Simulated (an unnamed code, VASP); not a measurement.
Two plane-wave programs on B3N2

```
B N
1.0
    -3.44570   -0.00018    0.00038
     0.00050   -0.00151   -4.27760
    -0.00031   -5.97045   -0.00206
B N
6 4
Direct
  0.66531 0.00007 0.00002
  0.16530 0.00008 0.50002
  0.16751 0.99978 0.83275
  0.66748 0.99977 0.33277
  0.66746 0.00016 0.66725
  0.16745 0.00015 0.16723
  0.00000 0.24257 0.99977
  0.49997 0.24258 0.49981
  0.99976 0.75742 0.00016
  0.49975 0.75742 0.50023
```

Change from the starting cell: cell x2, atoms moved at random (sigma 0.1 Å) and cell strained at random (1.5 %), then relaxed without symmetry.

Alike in both runs: functional PBE; k mesh 6 × 6 × 4; occupations gaussian, width 0.2 eV; no spin polarisation.

The unnamed code relaxed the structure, and its values are those at the end. VASP's run is a single point on that final structure, the one shown.

|  | VASP | unnamed code |
| --- | --- | --- |
| version | VASP 6.6.1 | unnamed code |
| potentials or method | VASP PAW PBE potentials, release 64 (B_h, N_h) | scalar-relativistic, plane waves, PAW |
| plane-wave cutoff (eV) | 1330 | 420 |
| valence electrons in the cell | 38 | 38 |

|  | VASP | unnamed code | unnamed code less VASP |
| --- | --- | --- | --- |
| gap on the k mesh at the Fermi level (eV) | none | none | - |
| pressure (GPa) | -0.1 | 0.0 | +0.11 |
| rms of the force components (eV/Å) | 0.006 | 0.006 | +0.0001 |

A gap of «none» marks a metal or a gap that the smearing closes.

Cost of the runs:

|  | unnamed code | VASP |
| --- | --- | --- |
| wall time | 273 s | not given |
| run on | 1 thread | 1 core |
| processor | Intel Xeon at 2.5 GHz (Skylake/Cascade Lake) | Intel Xeon Platinum 8488C (Sapphire Rapids) |
| launch command | `dft run input.yaml --threads 1 --pin off --max-ram 2560MiB --backend cpu --events-out ev --progress --plain --runs-dir out` | `mpirun -np 1 vasp_std > vasp.out` |

Each run was timed once on a shared host, so it is rough. The unnamed code's time covers its whole relaxation, of 8 steps. The unnamed code was a development build. These times show the scale of the cost.
